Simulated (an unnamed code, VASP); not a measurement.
# One calculation of RuCl, two programs

```
Ru Cl
1.0
     1.54985    0.89481    4.94724
    -1.54985    0.89481    4.94724
     0.00000   -1.78961    4.94724
Ru Cl
1 1
Direct
  0.00000 0.00000 0.00000
  0.50000 0.50000 0.50000
```

Change from the starting cell: species swapped into the CuRh type (R-3m, No. 166).

Alike in both runs: task single point; functional PBE; k mesh 6 × 6 × 6; occupations gaussian, width 0.1 eV; collinear spin.

|  | VASP | unnamed code |
| --- | --- | --- |
| version | VASP 6.6.1 | unnamed code |
| potentials or method | VASP PAW PBE potentials, release 64 (Ru_pv, Cl) | scalar-relativistic, plane waves, PAW |
| plane-wave cutoff (eV) | 520 | 420 |
| valence electrons in the cell | 21 | 23 |

The unnamed code gave:

```
gap on the k mesh at the Fermi level (eV)                     : none
pressure (GPa)                                                : -9.4
traceless stress, the component that is largest in VASP (GPa) : -11.06
net moment per atom (μB)                                      : 1.53
size of the moment on the site where the two differ most (μB) : 0.24
```

Estimate VASP's values.

gap on the k mesh at the Fermi level (eV): none; pressure (GPa): -9.4; traceless stress, the component that is largest in VASP (GPa): -11.04; net moment per atom (μB): 1.53; size of the moment on the site where the two differ most (μB): 0.21.

Site moments also hang on the region over which each program counts them. A gap of «none» marks a metal or a gap that the smearing closes. VASP's potentials hold 21 valence electrons a cell and the unnamed code's 23, so a difference there can come from the potentials and not from the codes.

The k mesh is coarse, so the values compare programs but aren't converged.

Run times:

- unnamed code: 5.5 s of wall time on 1 thread of an Intel Xeon Platinum 8259CL (Skylake/Cascade Lake), started by `dft run input.yaml --threads 1 --pin off --max-ram 2560MiB --backend cpu --events-out ev --progress --plain --runs-dir out`.

Each run was timed once on a shared host, so it is rough. A run may also have computed things that aren't shown. The unnamed code was a development build.
